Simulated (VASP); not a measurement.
Write the native input for VASP 6.6.1 that does the following.

| Property | Result |
| --- | --- |
| Task | single point |
| Functional | PBE |
| Dispersion | D3(BJ) |
| Potentials or basis | VASP PAW PBE potentials, release 64 (W_sv) |
| Cutoff | 400 eV |
| k mesh | 1 × 1 × 1 |
| Occupations | gaussian, width 0.005 eV |
| Spin | collinear spin |
| Starting moments | [4.0] μB |
| Dipole correction | no |
| Further INCAR settings | ALGO = Normal; EDIFF = 1e-06; NBANDS = 17; ISYM = 0; NELMDL = -8 |

The structure of W lies in POSCAR:

```
W
1.0
   15.0000000000      0.0000000000      0.0000000000
    0.0000000000     15.5000000000      0.0000000000
    0.0000000000      0.0000000000     16.0000000000
W
1
Direct
    0.5000000000      0.5000000000      0.5000000000
```

The input as run:

INCAR

```
  PREC = Accurate
  ENCUT = 400
  EDIFF = 1E-6
  ISMEAR = 0
  SIGMA = 0.005
  LREAL = False
  LASPH = True
  NELM = 200
  ALGO = Normal
  ISIF = 2
  LWAVE = False
  LCHARG = False
  ISPIN = 2
  MAGMOM = 4
  LORBIT = 11
  LMAXMIX = 4
  GGA = PE
  IVDW = 12
  ISYM = 0
  NBANDS = 17
  GGA_COMPAT = False
  NELMDL = -8
```

KPOINTS

```
regular mesh
0
Gamma
  1 1 1
```

Potentials or basis: VASP PAW PBE potentials, release 64 (W_sv).

Launch:

```console
$ cat potpaw_PBE.64/W_sv/POTCAR > POTCAR
$ mpirun -np 1 vasp_gam > vasp.out
```

Results of the run:

```json
{"Gap between the frontier levels": "1.55 eV", "Net moment": "6.00 μB per cell", "Site moments": "W +3.94 μB", "Valence electrons inside the program's atomic spheres": "W 11.86", "Dispersion energy per atom": "0.000 eV"}
```

Caveat: spin-orbit coupling is left out, which moves the levels of the heavy elements.

It took 10 min on 1 thread of Intel Xeon 8481C, with other jobs on the host, peak memory 2.4 GiB.
